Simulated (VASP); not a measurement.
**Nb: single point with LDA**

Nb:

```
Nb
1.0
     0.00000    2.11500    2.05155
     2.11500    0.00000    2.05155
     2.11500    2.11500    0.00000
Nb
1
Direct
  0.00000 0.00000 0.00000
```

This cell differs from its parent crystal: strain +0.000 along x and y, -0.030 along z.

* Program: VASP 6.6.1
* Task: single point
* Functional: LDA
* Potentials or basis: VASP PAW LDA potentials, release 64 (Nb_sv)
* Cutoff: 500 eV
* k mesh: 20 × 20 × 20
* Occupations: gaussian, width 0.15 eV
* Spin: no spin polarisation
* Dipole correction: no
* Further INCAR settings: ALGO = Normal; EDIFF = 1e-06; NBANDS = 12

```
Pressure               : -6.3 GPa
Band gap on the k mesh : zero (an odd number of electrons rules out a gap without spin polarisation)
```

Stress tensor (GPa, compression positive):
```
 -3.37   0.00   0.00
  0.00  -3.37   0.00
  0.00   0.00 -12.20
```

Levels at points of the mesh, in eV from the Fermi level:
```
           k point  band 3  band 4  band 5  band 6  band 7  band 8  band 9  band 10
(0.00, 0.00, 0.00)  -29.95  -29.95   -6.25   -0.04   -0.04    0.32    2.49     2.96
(0.50, 0.00, 0.00)  -30.14  -30.09   -3.92   -0.32    0.07    1.53    4.67     4.91
(0.50, 0.50, 0.00)  -30.45  -30.45   -4.19   -3.48    4.13    4.74    5.40     5.40
(0.50, 0.00, 0.50)  -30.43  -30.35   -4.17   -3.40    3.59    4.74    5.20     5.56
```

Wall time 79 s on 1 thread of Intel Xeon 8481C, on a shared host, peak memory 0.24 GiB.

Caveat: the cell differs from its parent crystal (strain +0.000 along x and y, -0.030 along z); the stress differs along the axes, from -12 to -3 GPa.
